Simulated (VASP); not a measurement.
Runs of VASP 6.6.1 on TaN. The structure is that of space group P-6m2 (No. 187), or close to it. The cells are those of the table. 

| potentials or basis | cell | cutoff (eV) | gap on the mesh (eV) | pressure (GPa) |
| --- | --- | --- | --- | --- |
| VASP PAW PBE potentials, release 64 (Ta_pv, N) | a = 2.819, b = 2.819, c = 2.654 Å, angles 90.0, 90.0, 120.0°, 2 atoms | 520 | none | (b) |
| VASP PAW PBE potentials, release 64 (Ta_pv, N) | a = 2.701, b = 2.701, c = 2.654 Å, angles 90.0, 90.0, 120.0°, 2 atoms | 520 | none | 157.6 |
| VASP PAW PBE potentials, release 64 (Ta_sv_GW, N) | a = 3.171, b = 3.171, c = 2.654 Å, angles 90.0, 90.0, 120.0°, 2 atoms | 770 | none | -12.3 |
| VASP PAW PBE potentials, release 64 (Ta_pv, N) | a = 2.701, b = 2.701, c = 2.769 Å, angles 90.0, 90.0, 120.0°, 2 atoms | 520 | none | 118.3 |
| VASP PAW PBE potentials, release 64 (Ta_pv, N) | a = 2.701, b = 2.701, c = 2.885 Å, angles 90.0, 90.0, 120.0°, 2 atoms | 520 | none | (a) |

Alike in all rows: task single point; level r2SCAN; no spin polarisation; k mesh 24 × 24 × 20; smearing gaussian 0.15 eV.

**Question.** Fill in the values left out.

**Answer.** (a) 86.6; (b) 90.2.

Caveats: the PAW data sets were made with another functional, which shifts forces and pressure a little; spin-orbit coupling is left out, which moves the levels of the heavy elements; the stress differs along the axes, from 74 to 124 GPa (at least some runs); the stress differs along the axes, from 152 to 169 GPa (at least some runs); an empty level that is flat over the whole mesh can mark a ghost state of the potentials, or a narrow d or f band (at least some runs); the stress differs along the axes, from -45 to 52 GPa (at least some runs); the stress differs along the axes, from 100 to 128 GPa (at least some runs).

A k mesh can miss the band edges, and the runs leave out spin-orbit coupling on Ta.

A gap of «none» marks levels without a gap at the run's occupations.

The runs don't all hold the same shells in valence.

Run times: 5 timed runs behind this (r2SCAN single point; inputs of 2 atoms) took 4.8 to 10 min of wall time each (median 6.2 min), on one MPI rank of AMD EPYC 9R45 (Zen 5) or Intel Xeon 6975P-C (Granite Rapids). Launch command: `mpirun -np 1 vasp_std > vasp.out`. The machines were shared with other jobs, which can slow a run.
